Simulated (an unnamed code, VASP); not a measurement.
KNb: VASP beside the unnamed code

Contents of INCAR:

```
SYSTEM = KNb
PREC = Accurate
ENCUT = 600
EDIFF = 1E-7
ISMEAR = 0
SIGMA = 0.1
LREAL = .False.
LASPH = .True.
NELM = 80
ALGO = Fast
ISIF = 3
LWAVE = .False.
LCHARG = .False.
GGA = PE
IBRION = 2
NSW = 100
EDIFFG = -0.01
```

Contents of KPOINTS:

```
Automatic mesh
0
Gamma
  24 24 8
  0 0 0
```

POSCAR

```
KNb
1.0
    2.9677846269      0.0000000000      0.0000000000
   -1.4838923135      2.5701768799      0.0000000000
    0.0000000000      0.0000000000      6.6517253492
K Nb
1 1
Direct
    0.0000000000      0.0000000000      0.0000000000
    0.6666666667      0.3333333333      0.5000000000
```

Input for the unnamed code:

```yaml
crystal:
  lattice:
    - [2.9677846269, 0.0, 0.0]
    - [-1.4838923135, 2.5701768799, 0.0]
    - [0.0, 0.0, 6.6517253492]
  atoms:
    - { symbol: K, position: [0.0, 0.0, 0.0] }
    - { symbol: Nb, position: [0.6666666667, 0.3333333333, 0.5] }
basis:
  ecutwfc: 420
kpoints:
  mp_grid: { grid: [24, 24, 8] }
hamiltonian:
  xc: pbe
scf:
  occupations: { method: gaussian, width: 0.1 }
output:
  forces: true
  stress: true
  eigenvalues: true
relax:
  adjacent_minimum: "off"
  f_tol: 0.01
  max_steps: 80
  cell: { stress_tol: 0.05 }
```

Alike in both runs: task relaxation of cell and atoms; functional PBE; k mesh 24 × 24 × 8; occupations gaussian, width 0.1 eV; no spin polarisation.

```csv
,VASP,unnamed code
version,VASP 6.6.1,unnamed code
potentials or method,"VASP PAW PBE potentials, release 64 (K_sv, Nb_sv)","scalar-relativistic, plane waves, PAW"
plane-wave cutoff (eV),600,420
valence electrons in the cell,22,22
```

|  | VASP | unnamed code | unnamed code less VASP |
| --- | --- | --- | --- |
| gap on the k mesh at the Fermi level, each at its own relaxed structure (eV) | none | none | - |
| relaxed volume (Å³/atom) | 25.65 | 25.63 | -0.018 |
| relaxed length of the cell vector where the two differ most in proportion (Å) | 2.984 | 2.983 | -0.0009 |

A gap of «none» marks a metal or a gap that the smearing closes.

Run times:

|  | VASP | unnamed code |
| --- | --- | --- |
| wall time | not given | 78 s |
| run on | 1 core | 1 thread |
| processor | Intel Xeon Platinum 8559C (Emerald Rapids) | Intel Xeon Platinum 8488C (Sapphire Rapids) |
| launch command | `mpirun -np 1 vasp_std > vasp.out` | `dft run input.yaml --threads 1 --pin off --max-ram 2560MiB --backend cpu --events-out ev --progress --plain --runs-dir out` |

Each run was timed once on a shared host, so it is rough. The unnamed code's time covers its whole relaxation, of 4 steps. The unnamed code was a development build. These times show the scale of the cost.
